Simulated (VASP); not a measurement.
Write the native input for VASP 6.6.1 that does the following.

* Task: relaxation of cell and atoms
* Functional: PBE
* Potentials or basis: VASP PAW PBE potentials, release 64 (Al, H)
* Cutoff: 500 eV
* k mesh: 14 × 14 × 14
* Occupations: gaussian, width 0.1 eV
* Spin: no spin polarisation
* Dipole correction: no
* Further INCAR settings: ALGO = Normal; EDIFF = 1e-07; IBRION = 2; EDIFFG = -0.01; NSW = 100; ISIF = 3

The structure of Al3H lies in POSCAR:

```
Al3H
1.0
    0.0000000000      3.0892893637      3.0892893637
    3.0892893637      0.0000000000      3.0892893637
    3.0892893637      3.0892893637      0.0000000000
Al H
3 1
Direct
    0.5000000000      0.5000000000      0.5000000000
    0.2500000000      0.2500000000      0.2500000000
    0.7500000000      0.7500000000      0.7500000000
    0.0000000000      0.0000000000      0.0000000000
```

The cell was generated, and may not be a known phase.

One way to write it, as run:

INCAR

```
PREC = Accurate
ENCUT = 500
EDIFF = 1E-7
ISMEAR = 0
SIGMA = 0.1
LREAL = F
LASPH = T
NELM = 120
ALGO = Normal
ISIF = 3
LWAVE = F
LCHARG = F
GGA = PE
IBRION = 2
NSW = 100
EDIFFG = -0.01
GGA_COMPAT = F
NELMIN = 4
```

KPOINTS

```
Automatic mesh
0
Gamma
  14 14 14
```

Potentials or basis: VASP PAW PBE potentials, release 64 (Al, H).

Run with:

```bash
$ cat potpaw_PBE.64/Al/POTCAR potpaw_PBE.64/H/POTCAR > POTCAR
$ mpirun -np 1 vasp_std > vasp.out
```

It gave:

```
Relaxed volume                        : 14.67 Å³/atom
Relaxed cell                          : a = 4.362 Å, b = 4.362 Å, c = 4.362 Å, α = 60.00°, β = 60.00°, γ = 60.00°
Space group after relaxing (to 0.1 Å) : Fm-3m (No. 225)
Energy gained by relaxing             : 0.1 meV/atom
Ionic steps                           : 2
Pressure after relaxing               : 0.0 GPa
Band gap on the k mesh                : zero (bands 5 and 6 overlap by 3.19 eV)
```

Wall time 48 s on 1 thread of Intel Xeon 8481C, with other jobs on the host, peak memory 0.2 GiB.
